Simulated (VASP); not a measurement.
# Ti7SiO15 (a cell with a defect) in VASP: single point with PBE

Aim: the single point of Ti7SiO15 (a cell with a defect) with PBE.

All numbers are computed with VASP 6.6.1; they aren't measurements. Logs are shortened: lines on timing, memory, paths and dates and some standing lists are left out, and cuts for length are marked.

### Step 1. The cell of the first run

The cell holds a defect, 23 atoms: a = 6.567 Å, b = 6.567 Å, c = 5.927 Å, α = 90.00°, β = 90.00°, γ = 90.00°.

### Step 2. Single point, PBE

Contents of INCAR:

```
ALGO = Normal
EDIFF = 1E-6
ENCUT = 1000
GGA = PE
GGA_COMPAT = F
ISIF = 2
ISMEAR = -1
LASPH = T
LCHARG = T
LELF = T
LREAL = Auto
LVHAR = T
LWAVE = F
NBANDS = 106
NELM = 120
PREC = Accurate
SIGMA = 0.01
```

Contents of KPOINTS:

```
k-points
0
Gamma
  1 1 1
```

Contents of POSCAR:

```
Ti7SiO15
1.0
    4.6435389800      4.6435389800      0.0000000000
   -4.6435389800      4.6435389800      0.0000000000
    0.0000000000      0.0000000000      5.9273749100
Ti Si O
7 1 15
Direct
    0.0132689744      0.5018000301      0.0375528802
    0.4985924550      0.0018198404     -0.0026151543
   -0.0036896428      0.0018065962      0.2825181510
    0.0086439460      0.5018009992      0.5386178618
    0.4866990478      0.0017835535      0.5094712324
   -0.0113961572      0.0018049811      0.7812750282
    0.5016109502      0.5017690193      0.7627536757
    0.5633004291      0.5017811867      0.3118161122
    0.1790162640      0.5017946463      0.2622749571
    0.7043249802      0.0017998126      0.2041318490
   -0.0047866509      0.2095177846     -0.0238729627
   -0.0047872970      0.7940814142     -0.0238753246
    0.4865338721      0.5017227184      0.0560932968
    0.2935297853      0.0017951825      0.2109152903
    0.8066333708      0.5017876473      0.2629761106
    0.2051990958      0.5017942156      0.7513415412
    0.6928067179      0.0018022892      0.7211064029
   -0.0002974025      0.2036341256      0.4855854478
    0.5073544144      0.7027797148      0.4671187570
   -0.0002974025      0.7999646425      0.4855726259
    0.5073541991      0.3008141002      0.4671366401
    0.2945285925      0.0017994896      0.7255009284
    0.7845888698      0.5017967998      0.7214576545
```

Potentials or basis: VASP PAW PBE potentials, release 64 (Ti_sv, Si, O_h).

Run with:

```
$ cat potpaw_PBE.64/Ti_sv/POTCAR potpaw_PBE.64/Si/POTCAR potpaw_PBE.64/O_h/POTCAR > POTCAR
$ mpirun -np 1 vasp_gam > vasp.out
```

OUTCAR:

```text
EDIFF = 1E-6
   ENCUT = 1000
   GGA = PE
   ISIF = 2
   ISMEAR = -1
   LASPH = T
   LREAL = Auto
   NELM = 120
   PREC = Accurate

 ion  position               nearest neighbor table
   1  0.013  0.502  0.038-   9 1.72  15 1.90  12 1.96  11 1.96  16 2.11
   2  0.499  0.002  0.997-  10 1.82  14 1.85  17 2.08  22 2.10   5 2.89
   3  0.996  0.002  0.283-  18 1.79  20 1.79  10 1.97  14 2.00
   4  0.009  0.502  0.539-  16 1.80  23 1.83   9 1.98  20 1.98  18 1.98  15 2.10
   5  0.487  0.002  0.509-  22 1.80  17 1.85  19 1.98  21 1.98  14 2.18   2 2.89
   6  0.989  0.002  0.781-  11 1.79  12 1.79  17 1.97  22 2.04  18 2.20  20 2.20
   7  0.502  0.502  0.763-  13 1.74  23 1.87  16 1.95  21 2.19  19 2.19   8 2.70
   8  0.563  0.502  0.312-  13 1.60  15 1.62  21 1.65  19 1.65   7 2.70
   9  0.179  0.502  0.262-   1 1.72   4 1.98
  10  0.704  0.002  0.204-   2 1.82   3 1.97
  11  0.995  0.210  0.976-   6 1.79   1 1.96
  12  0.995  0.794  0.976-   6 1.79   1 1.96
  13  0.487  0.502  0.056-   8 1.60   7 1.74
  14  0.294  0.002  0.211-   2 1.85   3 2.00   5 2.18
  15  0.807  0.502  0.263-   8 1.62   1 1.90   4 2.10
  16  0.205  0.502  0.751-   4 1.80   7 1.95   1 2.11
  17  0.693  0.002  0.721-   5 1.85   6 1.97   2 2.08
  18  1.000  0.204  0.486-   3 1.79   4 1.98   6 2.20
  19  0.507  0.703  0.467-   8 1.65   5 1.98   7 2.19
  20  1.000  0.800  0.486-   3 1.79   4 1.98   6 2.20
  21  0.507  0.301  0.467-   8 1.65   5 1.98   7 2.19
  22  0.295  0.002  0.726-   5 1.80   6 2.04   2 2.10
  23  0.785  0.502  0.721-   4 1.83   7 1.87

  LATTYP: Found a simple tetragonal cell.
 ALAT       =     6.5669558029
 C/A-ratio  =     0.9026061828

  Lattice vectors:

 A1 = (   4.6435389800,   4.6435389800,   0.0000000000)
 A2 = (  -4.6435389800,   4.6435389800,   0.0000000000)
 A3 = (   0.0000000000,   0.0000000000,   5.9273749100)

Analysis of symmetry for initial positions (statically):
=====================================================================
 Subroutine PRICEL returns:
 Original cell was already a primitive cell.

 Routine SETGRP: Setting up the symmetry group for a
 simple tetragonal supercell.

 Subroutine GETGRP returns: Found  1 space group operations
 (whereof  1 operations were pure point group operations)
 out of a pool of 16 trial point group operations.

The static configuration has the point symmetry C_1 .

Analysis of symmetry for dynamics (positions and initial velocities):
=====================================================================
 Subroutine PRICEL returns:
 Original cell was already a primitive cell.

 Routine SETGRP: Setting up the symmetry group for a
 simple tetragonal supercell.

 Subroutine GETGRP returns: Found  1 space group operations
 (whereof  1 operations were pure point group operations)
 out of a pool of 16 trial point group operations.

The dynamic configuration has the point symmetry C_1 .

 Subroutine INISYM returns: Found  1 space group operations
 (whereof  1 operations are pure point group operations),
 and found     1 'primitive' translations

----------------------------------------------------------------------------------------

                                     Primitive cell

  volume of cell :     255.6175

  direct lattice vectors                    reciprocal lattice vectors
     4.643538980  4.643538980  0.000000000     0.107676495  0.107676495  0.000000000
    -4.643538980  4.643538980  0.000000000    -0.107676495  0.107676495  0.000000000
     0.000000000  0.000000000  5.927374910     0.000000000  0.000000000  0.168708748

  length of vectors
     6.566955803  6.566955803  5.927374910     0.152277559  0.152277559  0.168708748

  position of ions in fractional coordinates (direct lattice)
     0.013268974  0.501800030  0.037552880
     0.498592455  0.001819840  0.997384846
     0.996310357  0.001806596  0.282518151
     0.008643946  0.501800999  0.538617862
     0.486699048  0.001783553  0.509471232
     0.988603843  0.001804981  0.781275028
[... 15 lines left out ...]
     0.294528593  0.001799490  0.725500928
     0.784588870  0.501796800  0.721457655

  ion indices of the primitive-cell ions
   primitive index   ion index
                 1           1
                 2           2
                 3           3
                 4           4
                 5           5
                 6           6
[... 15 lines left out ...]
                22          22
                23          23

----------------------------------------------------------------------------------------

 KPOINTS: k-points

Automatic generation of k-mesh.
 Grid dimensions read from file:
 generate k-points for:    1    1    1

 Generating k-lattice:

  Cartesian coordinates                     Fractional coordinates (reciprocal lattice)
     0.107676495  0.107676495  0.000000000     1.000000000  0.000000000  0.000000000
    -0.107676495  0.107676495  0.000000000     0.000000000  1.000000000  0.000000000
     0.000000000  0.000000000  0.168708748     0.000000000  0.000000000  1.000000000

  Length of vectors
     0.152277559  0.152277559  0.168708748

  Shift w.r.t. Gamma in fractional coordinates (k-lattice)
     0.000000000  0.000000000  0.000000000

 Subroutine IBZKPT returns following result:
 ===========================================

 Found      1 irreducible k-points:

 Following reciprocal coordinates:
            Coordinates               Weight
  0.000000  0.000000  0.000000      1.000000
   k-points           NKPTS =      1   k-points in BZ     NKDIM =      1   number of bands    NBANDS=    106
   number of dos      NEDOS =    301   number of ions     NIONS =     23
   total plane-waves  NPLWV = 313600
   dimension x,y,z NGX =    70 NGY =   70 NGZ =   64
   dimension x,y,z NGXF=   140 NGYF=  140 NGZF=  128
   ions per type =               7   1  15
   NGX,Y,Z   is equivalent  to a cutoff of  17.72, 17.72, 17.95 a.u.
   NGXF,Y,Z  is equivalent  to a cutoff of  35.44, 35.44, 35.90 a.u.
 SYSTEM =  unknown system
   PREC   = accura    normal or accurate (medium, high low for compatibility)
   ISTART =      0    job   : 0-new  1-cont  2-samecut
   ICHARG =      2    charge: 1-file 2-atom 10-const
   ISPIN  =      1    spin polarized calculation?
   LNONCOLLINEAR =      F non collinear calculations
   LSORBIT =      F    spin-orbit coupling
   LASPH  =      T    aspherical Exc in radial PAW
   ENCUT  = 1000.0 eV  73.50 Ry    8.57 a.u.  16.93 16.93 15.28*2*pi/ulx,y,z
   NELM   =    120;   NELMIN=  2; NELMDL= -5     # of ELM steps
   EDIFF  = 0.1E-05   stopping-criterion for ELM
   LREAL  =      T    real-space projection
   EDIFFG = 0.1E-04   stopping-criterion for IOM
   NSW    =      0    number of steps for IOM
   IBRION =     -1    ionic relax: 0-MD 1-quasi-New 2-CG
   NFREE  =      0    steps in history (QN), initial steepest desc. (CG)
   ISIF   =      2    stress and relaxation
   ISYM   =      2    0-nonsym 1-usesym 2-fastsym
   POTIM  = 0.5000    time-step for ionic-motion
   TEBEG  =    0.0;   TEEND  =   0.0 temperature during run
   PSTRESS=    0.0 pullay stress
   NELECT =     178.0000    total number of electrons
   NUPDOWN=      -1.0000    fix difference up-down
   EMIN   =  10.00;   EMAX   =-10.00  energy-range for DOS
   EFERMI =   0.00;   METHOD = LEGACY
   ISMEAR =    -1;   SIGMA  =   0.01  broadening in eV -4-tet -1-fermi 0-gaus
   EFERMI_NEDOS =   21; number of points for ismear=-14 and -15
   IALGO  =     38    algorithm
   IMIX   =      4    mixing-type and parameters
     AMIX     =   0.40;   BMIX     =  1.00
     AMIX_MAG =   1.60;   BMIX_MAG =  1.00
  volume/ion in A,a.u.               =      11.11        75.00
  Fermi-wavevector in a.u.,A,eV,Ry     =   1.451058  2.742101 28.647992  2.105568
  Thomas-Fermi vector in A             =   2.568598
   LORBIT       =      0    0 simple, 1 ext, 2 COOP (PROOUT), +10 PAW based schemes
   GGA     = PE    functional components
   LHFCALC =     F    Hartree Fock is set to
   AEXX    =    0.0000 exact exchange contribution
   IVDW    =     0    specifies the selected vdW correction
   LEPSILON=     F    determine dielectric tensor
   LRPA    =     F    only Hartree local field effects (RPA)
 non-spin polarized calculation
  energy-cutoff  :     1000.00
  volume of cell :      255.62
 maximum number of plane-waves:      9178
 NGX is ok and might be reduce to    70
   NGX = 33   NGY = 33   NGZ = 31

 number of electron     177.9999995 magnetization

 Free energy of the ion-electron system (eV)
  ---------------------------------------------------
  ext. energy  EPLUGINS =         0.00000000
  ---------------------------------------------------
  free energy    TOTEN  =      -199.05115397 eV

  energy without entropy =     -199.05115397  energy(sigma->0) =     -199.05115397

 E-fermi :   6.8216     XC(G=0): -10.9663

 val. band max:        6.5151629616   @ k =   0.0000   0.0000   0.0000
 cond. band min:       7.1412754463   @ k =   0.0000   0.0000   0.0000
 fundamental gap:      0.6261124847
 Fermi energy:         6.8215896352

 k-point     1 :       0.0000    0.0000    0.0000
  band No.  band energies     occupation
      1     -52.3324      2.00000
      2     -51.9300      2.00000
      3     -51.7634      2.00000
      4     -51.7526      2.00000
      5     -51.6746      2.00000
      6     -51.3072      2.00000
[... 93 lines left out ...]
    100       8.2982      0.00000
    101       8.3319      0.00000
 [bands above 101 left out]

------------------------ aborting loop because EDIFF is reached ----------------------------------------

  FORCE on cell =-STRESS in cart. coord.  units (eV):
  Direction    XX          YY          ZZ          XY          YZ          ZX
  --------------------------------------------------------------------------------------
  -------------------------------------------------------------------------------------
  Total        7.5960357      7.5922330     18.0296509      6.1404342      1.8205309      1.8328132
  in kB       47.6109663     47.5871316    113.0075129     38.4874449     11.4108513     11.4878353
  external PRESSURE =      69.4018703 kB  Pullay stress =       0.0000000 kB

 VOLUME and BASIS-vectors are now :
 -----------------------------------------------------------------------------
  energy-cutoff  :     1000.00
  volume of cell :      255.62
      direct lattice vectors                 reciprocal lattice vectors
     4.643538980  4.643538980  0.000000000     0.107676495  0.107676495  0.000000000
    -4.643538980  4.643538980  0.000000000    -0.107676495  0.107676495  0.000000000
     0.000000000  0.000000000  5.927374910     0.000000000  0.000000000  0.168708748

 POSITION                                       TOTAL-FORCE (eV/Angst)
 -----------------------------------------------------------------------------------
     -2.26851      2.39174      0.22259        -0.059086     -0.045649     -0.073821
      2.30678      2.32368      5.91187        -0.005938      0.001220     -0.032733
      4.61802      4.63479      1.67459         0.004311     -0.002551     -0.081564
     -2.28999      2.37027      3.19259        -0.035646     -0.025578     -0.022835
      2.25172      2.26829      3.01983        -0.001805      0.008110     -0.088869
      4.58224      4.59900      4.63091         0.008711     -0.004102     -0.069981
[... 15 lines left out ...]
      1.35930      1.37601      4.30032        -0.026895     -0.028578      0.036086
      1.31316      5.97338      4.27635         0.015325      0.012635      0.022025
 -----------------------------------------------------------------------------------
    total drift:                               -0.039230      0.035912      0.032743

  FREE ENERGIE OF THE ION-ELECTRON SYSTEM (eV)
  ---------------------------------------------------
  free  energy   TOTEN  =      -199.0511539657 eV

  energy  without entropy=     -199.0511539657  energy(sigma->0) =     -199.05115397
```

Run time: 2.3 min. Hardware: 1 thread of Intel Xeon Platinum 8488C (Sapphire Rapids), shared host; peak memory 0.62 GiB.

What came out:

```yaml
Free_energy: -199.0512 eV
Pressure: 6.9 GPa
Largest_force: 0.120 eV/Å
```

Forces in eV/Å, atoms in the order of the input:
```
Ti  -0.059 -0.046 -0.074
Ti  -0.006  0.001 -0.033
Ti   0.004 -0.003 -0.082
Ti  -0.036 -0.026 -0.023
Ti  -0.002  0.008 -0.089
Ti   0.009 -0.004 -0.070
Ti  -0.015 -0.011 -0.048
Si  -0.035 -0.024  0.014
O    0.077  0.075  0.054
O    0.008  0.006  0.023
O   -0.009  0.011  0.036
O    0.015 -0.011  0.035
O    0.017  0.015  0.086
O   -0.006 -0.006  0.028
O   -0.020 -0.021 -0.002
O    0.018  0.016  0.026
O    0.022  0.020  0.025
O   -0.014  0.014  0.039
O    0.037 -0.016 -0.023
O    0.017 -0.018  0.039
O   -0.012  0.034 -0.021
O   -0.027 -0.029  0.036
O    0.015  0.013  0.022
```

Stress tensor (GPa, compression positive):
```
 4.76  3.85  1.15
 3.85  4.76  1.14
 1.15  1.14 11.30
```

Levels at points of the mesh, in eV from the Fermi level:
```
           k point  band 87  band 88  band 89  band 90  band 91  band 92
(0.00, 0.00, 0.00)    -2.58    -2.56    -0.31     0.32     0.57     0.60
```

Caveat: the k points lie up to 1.06 Å⁻¹ apart, too coarse for converged energies, forces and pressures.
